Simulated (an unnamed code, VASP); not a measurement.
# GaSb: VASP beside the unnamed code

```
Ga Sb
1.0
    -2.57230    2.57230    1.70765
     2.57230   -2.57230    1.70765
     2.57230    2.57230   -1.70765
Ga Sb
1 1
Direct
  0.25000 0.75000 0.50000
  0.00000 0.00000 0.00000
```

Alike in both runs: task single point; functional PBE; k mesh 16 × 16 × 16; occupations gaussian, width 0.15 eV; no spin polarisation.

```csv
,VASP,unnamed code
version,VASP 6.6.1,unnamed code
potentials or method,"VASP PAW PBE potentials, release 64 (Ga_d, Sb)","scalar-relativistic, plane waves, PAW"
plane-wave cutoff (eV),520,420
valence electrons in the cell,18,28
```

|  | VASP | unnamed code | unnamed code less VASP |
| --- | --- | --- | --- |
| gap on the k mesh at the Fermi level (eV) | none | none | - |
| pressure (GPa) | 6.2 | 6.2 | -0.05 |
| traceless stress, the component that is largest in VASP (GPa) | -4.73 | -4.66 | +0.075 |

A gap of «none» marks a metal or a gap that the smearing closes. VASP's potentials hold 18 valence electrons a cell and the unnamed code's 28, so a difference there can come from the potentials and not from the codes.

Spin-orbit coupling is off throughout.

How long it took:

|  | VASP | unnamed code |
| --- | --- | --- |
| wall time | not given | 17 s |
| run on | 1 core | 1 thread |
| processor | Intel Xeon 6975P-C (Granite Rapids) | Intel Xeon 6975P-C (Granite Rapids) |
| launch command | `mpirun -np 1 vasp_std > vasp.out` | `dft run input.yaml --threads 1 --pin off --max-ram 2048MiB --backend cpu --events-out ev --progress --plain --runs-dir out` |

Each time is that of a single run on a host shared with other jobs, which can slow it. A run may also have computed things that aren't shown. The unnamed code was a development build.
